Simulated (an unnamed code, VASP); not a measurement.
CaS4: VASP beside the unnamed code

Contents of INCAR:

```
PREC     = Accurate       # precision mode
ENCUT    = 600            # plane-wave cutoff, eV
EDIFF    = 1E-6           # SCF threshold, eV
ISMEAR   = 0              # smearing method
SIGMA    = 0.1            # smearing width, eV
LREAL    = F              # projectors in reciprocal space
LASPH    = T              # aspherical terms in the spheres
NELM     = 100            # most SCF steps
ALGO     = Normal         # electronic algorithm
ISIF     = 3              # what is computed and relaxed
LWAVE    = F              # write WAVECAR
LCHARG   = F              # write CHGCAR
GGA      = PE             # functional
IBRION   = 2              # ionic algorithm
NSW      = 90             # ionic steps
EDIFFG   = -0.04          # ionic threshold
```

KPOINTS

```
Automatic mesh
0
Gamma
  4 4 4
```

File POSCAR:

```
CaS4
1.0
    5.0183870700      0.0000000000      0.0000000000
    0.0000000000      5.0183870700      0.0000000000
    0.0000000000      0.0000000000      5.0183870700
Ca S
1 4
Direct
    0.5000000000      0.5000000000      0.5000000000
    0.5000000000      0.0000000000      0.0000000000
    0.0000000000      0.5000000000      0.0000000000
    0.0000000000      0.0000000000      0.5000000000
    0.0000000000      0.0000000000      0.0000000000
```

Input for the unnamed code:

```yaml
crystal:
  lattice:
    - [5.01838707, 0.0, 0.0]
    - [0.0, 5.01838707, 0.0]
    - [0.0, 0.0, 5.01838707]
  atoms:
    - { symbol: Ca, position: [0.5, 0.5, 0.5] }
    - { symbol: S, position: [0.5, 0.0, 0.0] }
    - { symbol: S, position: [0.0, 0.5, 0.0] }
    - { symbol: S, position: [0.0, 0.0, 0.5] }
    - { symbol: S, position: [0.0, 0.0, 0.0] }
basis:
  ecutwfc: 420
kpoints:
  mp_grid: { grid: [4, 4, 4] }
hamiltonian:
  xc: pbe
scf:
  occupations: { method: gaussian, width: 0.1 }
  lower_state_search: "off"
output:
  forces: true
  stress: true
  eigenvalues: true
relax:
  adjacent_minimum: "off"
  f_tol: 0.04
  max_steps: 70
  cell: { stress_tol: 0.4 }
```

Alike in both runs: task relaxation of cell and atoms; functional PBE; k mesh 4 × 4 × 4; occupations gaussian, width 0.1 eV; no spin polarisation.

```csv
,VASP,unnamed code
version,VASP 6.6.1,unnamed code
potentials or method,"VASP PAW PBE potentials, release 64 (Ca_sv, S), cutoff 600 eV","scalar-relativistic, plane waves, PAW"
valence electrons in the cell,34,34
```

VASP gave:

* gap on the k mesh at the Fermi level, each at its own relaxed structure (eV): none
* relaxed volume (Å³/atom): 20.24
* relaxed length of the cell vector where the two differ most in proportion (Å): 4.660

Task: Which values does the unnamed code return?

Result: gap on the k mesh at the Fermi level, each at its own relaxed structure (eV): none; relaxed volume (Å³/atom): 20.35; relaxed length of the cell vector where the two differ most in proportion (Å): 4.668.

A gap of «none» marks a metal or a gap that the smearing closes.

Noted on VASP's run: the volume moved by over 15 %.

How long it took:

- unnamed code: 7.5 s of wall time on 1 thread of an Intel Xeon Platinum 8488C (Sapphire Rapids), started by `dft run input.yaml --threads 1 --pin off --max-ram 2048MiB --backend cpu --events-out ev --progress --plain --runs-dir out`.

Each run was timed once on a shared host, so it is rough. The unnamed code's time covers its whole relaxation, of 5 steps. The unnamed code was a development build.
